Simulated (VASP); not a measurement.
# MoS2 in VASP: relaxation of cell and atoms with PBEsol

Aim: the relaxation of cell and atoms of MoS2 with PBEsol.

Everything below comes from runs of VASP 6.6.1. Logs are shortened: lines on timing, memory, paths and dates and some standing lists are left out, and cuts for length are marked.

## (1) The cell of the first run

The cell holds a slab with vacuum, 3 atoms: a = 3.184 Å, b = 3.184 Å, c = 17.335 Å, α = 90.00°, β = 90.00°, γ = 120.00°.

## (2) Relaxation of cell and atoms, PBEsol

INCAR reads:

```
ALGO = Normal ; EDIFF = 1E-7
EDIFFG = -0.03 ; ENCUT = 500
GGA = PS ; GGA_COMPAT = False
IBRION = 2 ; ISIF = 3
ISMEAR = 1 ; LASPH = True
LCHARG = False ; LREAL = False
LWAVE = False ; NELM = 120
NELMIN = 4 ; NSW = 80
PREC = Accurate ; SIGMA = 0.1
```

KPOINTS reads:

```
k-points
0
Gamma
  12 12 2
```

POSCAR reads:

```
MoS2
1.0
    3.1841300000      0.0000000000      0.0000000000
   -1.5920600000      2.7575300000      0.0000000000
    0.0000000000      0.0000000000     17.3346000000
Mo S
1 2
Direct
    0.0000000000      0.0000000000      0.0000000000
    0.3333333333      0.6666666667      0.0894900000
    0.3333333333      0.6666666667      0.9105100000
```

Potentials or basis: VASP PAW PBE potentials, release 64 (Mo_sv, S).

The run is started by

```bash
cat potpaw_PBE.64/Mo_sv/POTCAR potpaw_PBE.64/S/POTCAR > POTCAR
mpirun -np 1 vasp_std > vasp.out
```

OUTCAR:

```text
EDIFF = 1E-7
   EDIFFG = -0.03
   ENCUT = 500
   GGA = PS
   IBRION = 2
   ISIF = 3
   ISMEAR = 1
   LASPH = True
   LREAL = False
   NELM = 120
   NELMIN = 4
   NSW = 80
   PREC = Accurate

 ion  position               nearest neighbor table
   1  0.000  0.000  0.000-   2 2.41   3 2.41   2 2.41   3 2.41   2 2.41   3 2.41
   2  0.333  0.667  0.089-   1 2.41   1 2.41   1 2.41
   3  0.333  0.667  0.911-   1 2.41   1 2.41   1 2.41

  LATTYP: Found a hexagonal cell.
 ALAT       =     3.1841300000
 C/A-ratio  =     5.4440616432

  Lattice vectors:

 A1 = (   3.1841300000,   0.0000000000,   0.0000000000)
 A2 = (  -1.5920600000,   2.7575300000,   0.0000000000)
 A3 = (   0.0000000000,   0.0000000000,  17.3346000000)

Analysis of symmetry for initial positions (statically):
=====================================================================
 Subroutine PRICEL returns:
 Original cell was already a primitive cell.

 Routine SETGRP: Setting up the symmetry group for a
 hexagonal supercell.

 Subroutine GETGRP returns: Found 12 space group operations
 (whereof 12 operations were pure point group operations)
 out of a pool of 24 trial point group operations.

The static configuration has the point symmetry D_3h.

Analysis of symmetry for dynamics (positions and initial velocities):
=====================================================================
 Subroutine PRICEL returns:
 Original cell was already a primitive cell.

 Routine SETGRP: Setting up the symmetry group for a
 hexagonal supercell.

 Subroutine GETGRP returns: Found 12 space group operations
 (whereof 12 operations were pure point group operations)
 out of a pool of 24 trial point group operations.

The dynamic configuration has the point symmetry D_3h.

 Subroutine INISYM returns: Found 12 space group operations
 (whereof 12 operations are pure point group operations),
 and found     1 'primitive' translations

----------------------------------------------------------------------------------------

                                     Primitive cell

  volume of cell :     152.2036

  direct lattice vectors                    reciprocal lattice vectors
     3.184130000  0.000000000  0.000000000     0.314057529  0.181321121  0.000000000
    -1.592060000  2.757530000  0.000000000     0.000000000  0.362643380  0.000000000
     0.000000000  0.000000000 17.334600000     0.000000000  0.000000000  0.057688092
[... 96 lines left out ...]
   PSTRESS=    0.0 pullay stress
   NELECT =      26.0000    total number of electrons
   NUPDOWN=      -1.0000    fix difference up-down
   EMIN   =  10.00;   EMAX   =-10.00  energy-range for DOS
   EFERMI =   0.00;   METHOD = LEGACY
   ISMEAR =     1;   SIGMA  =   0.10  broadening in eV -4-tet -1-fermi 0-gaus
   EFERMI_NEDOS =   21; number of points for ismear=-14 and -15
   IALGO  =     38    algorithm
   IMIX   =      4    mixing-type and parameters
     AMIX     =   0.40;   BMIX     =  1.00
     AMIX_MAG =   1.60;   BMIX_MAG =  1.00
  volume/ion in A,a.u.               =      50.73       342.37
  Fermi-wavevector in a.u.,A,eV,Ry     =   0.908359  1.716550 11.226393  0.825117
  Thomas-Fermi vector in A             =   2.032276
   LORBIT       =      0    0 simple, 1 ext, 2 COOP (PROOUT), +10 PAW based schemes
   GGA     = PS    functional components
   LHFCALC =     F    Hartree Fock is set to
   AEXX    =    0.0000 exact exchange contribution
   IVDW    =     0    specifies the selected vdW correction
   LEPSILON=     F    determine dielectric tensor
   LRPA    =     F    only Hartree local field effects (RPA)
 conjugate gradient relaxation of ions
 non-spin polarized calculation
 Methfessel and Paxton  Order N= 1 SIGMA  =   0.10
  energy-cutoff  :      500.00
  volume of cell :      152.20
 maximum number of plane-waves:      3896
 NGX is ok and might be reduce to    24

--------------------------------------- Ionic step        1  -------------------------------------------

 number of electron      26.0000003 magnetization

 Free energy of the ion-electron system (eV)
  ---------------------------------------------------
  ext. energy  EPLUGINS =         0.00000000
  ---------------------------------------------------
  free energy    TOTEN  =       -23.40654241 eV

  energy without entropy =      -23.40701335  energy(sigma->0) =      -23.40669939

------------------------ aborting loop because EDIFF is reached ----------------------------------------

  FORCE on cell =-STRESS in cart. coord.  units (eV):
  Direction    XX          YY          ZZ          XY          YZ          ZX
  --------------------------------------------------------------------------------------
  -------------------------------------------------------------------------------------
  Total       -1.4085546     -1.4085470     -0.4800609     -0.0000026      0.0000000     -0.0000000
  in kB      -14.8272094    -14.8271291     -5.0533809     -0.0000269      0.0000000     -0.0000000
  external PRESSURE =     -11.5692398 kB  Pullay stress =       0.0000000 kB
[... 135 lines left out ...]
--------------------------------------- Ionic step        5  -------------------------------------------

 number of electron      26.0000003 magnetization

 Free energy of the ion-electron system (eV)
  ---------------------------------------------------
  ext. energy  EPLUGINS =         0.00000000
  ---------------------------------------------------
  free energy    TOTEN  =       -23.42530628 eV

  energy without entropy =      -23.42558419  energy(sigma->0) =      -23.42539891

 E-fermi :  -1.2998     XC(G=0):  -4.4455

 val. band max:       -1.3667730261   @ k =   0.3333   0.3333   0.0000
 cond. band min:       0.4463826973   @ k =   0.3333   0.3333   0.0000
 fundamental gap:      1.8131557234
 Fermi energy:        -1.2998290419

 k-point     1 :       0.0000    0.0000    0.0000
  band No.  band energies     occupation
      1     -62.0646      2.00000
      2     -36.2761      2.00000
      3     -36.0128      2.00000
      4     -36.0128      2.00000
      5     -15.5878      2.00000
      6     -14.2273      2.00000
[... 457 lines left out ...]
      4     -36.0879      2.00000
      5     -14.1754      2.00000
      6     -13.6586      2.00000
[... 9 lines left out ...]
     16       2.1541      0.00000
     17       2.9068      0.00000

 [... further k-points ...]

------------------------ aborting loop because EDIFF is reached ----------------------------------------

  FORCE on cell =-STRESS in cart. coord.  units (eV):
  Direction    XX          YY          ZZ          XY          YZ          ZX
  --------------------------------------------------------------------------------------
  -------------------------------------------------------------------------------------
  Total       -0.0043178     -0.0043178     -0.0189533     -0.0000000      0.0000000      0.0000000
  in kB       -0.0466019     -0.0466017     -0.2045641     -0.0000001      0.0000000      0.0000000
  external PRESSURE =      -0.0992559 kB  Pullay stress =       0.0000000 kB
[... 18 lines left out ...]
  FREE ENERGIE OF THE ION-ELECTRON SYSTEM (eV)
  ---------------------------------------------------
  free  energy   TOTEN  =       -23.4253062776 eV

  energy  without entropy=      -23.4255841886  energy(sigma->0) =      -23.42539891

 reached required accuracy - stopping structural energy minimisation
```

OSZICAR:

```text
N       E                     dE             d eps       ncg     rms          rms(c)
DAV:   1     0.173946835681E+03    0.17395E+03   -0.12203E+04  1676   0.123E+03
DAV:   2    -0.139469186954E+02   -0.18789E+03   -0.18547E+03  1758   0.287E+02
DAV:   3    -0.247631165731E+02   -0.10816E+02   -0.10782E+02  1759   0.646E+01
[... 85 lines left out ...]
DAV:   9    -0.234253000554E+02   -0.10264E-04   -0.15864E-06  1480   0.413E-03    0.105E-03
DAV:  10    -0.234253038406E+02   -0.37853E-05   -0.48387E-07  1406   0.219E-03    0.691E-04
DAV:  11    -0.234253059724E+02   -0.21317E-05   -0.44779E-07  1350   0.156E-03    0.305E-04
DAV:  12    -0.234253062378E+02   -0.26549E-06   -0.44654E-08  1160   0.588E-04    0.166E-04
DAV:  13    -0.234253062776E+02   -0.39734E-07   -0.37172E-08  1157   0.480E-04
   5 F= -.23425306E+02 E0= -.23425399E+02  d E =-.393328E-02
```

Wall time 11 min (1 thread of AMD EPYC 7R13, shared host); peak memory 0.32 GiB.

What came out:

```yaml
Free_energy: -23.4253 eV
Relaxed_cell: a = 3.140 Å, b = 3.140 Å, c = 17.381 Å, α = 90.00°, β = 90.00°, γ = 120.00°
Space_group_after_relaxing_to_0.1_Å: P-6m2 (No. 187)
Energy_gained_by_relaxing: 6.3 meV/atom
Ionic_steps: 5
Band_gap_on_the_k_mesh: 1.81 eV
```

Step by step:
| step | energy change (eV) | largest force (eV/Å) | pressure (GPa) | volume (Å³) |
| --- | --- | --- | --- | --- |
| 1 | 0.0000 | 0.1473 | -1.16 | 152.20 |
| 2 | 0.0154 | 0.7517 | 2.09 | 144.26 |
| 3 | -0.0148 | 0.2057 | 0.09 | 148.86 |
| 4 | -0.0184 | 0.0595 | -0.04 | 148.32 |
| 5 | -0.0188 | 0.0015 | -0.01 | 148.45 |

Final structure:
```xyz
3
Lattice="3.1404 0.0000 0.0000 -1.5702 2.7196 0.0000 0.0000 0.0000 17.3812" Properties=species:S:1:pos:R:3 pbc="T T T"
Mo    0.0000    0.0000    0.0000
S     0.0000    1.8131    1.5586
S     0.0000    1.8131   15.8226
```

Levels at points of the mesh, in eV from the valence-band top:
```tsv
k point	band 11	band 12	band 13	band 14	band 15	band 16
(0.00, 0.00, 0.00)	-1.46	-1.46	-0.08	2.90	2.90	3.17
(0.50, 0.00, 0.00)	-1.93	-0.88	-0.66	2.41	2.92	3.97
(0.00, 0.00, 0.50)	-1.46	-1.46	-0.08	2.90	2.90	3.17
(0.50, 0.00, 0.50)	-1.93	-0.88	-0.66	2.41	2.92	3.97
```

Caveat: there is no dipole correction, which matters where the two faces differ; the relaxation moved the vacuum too, so the length across it says nothing of the material; the PAW data sets were made with another functional, which shifts forces and pressure a little.
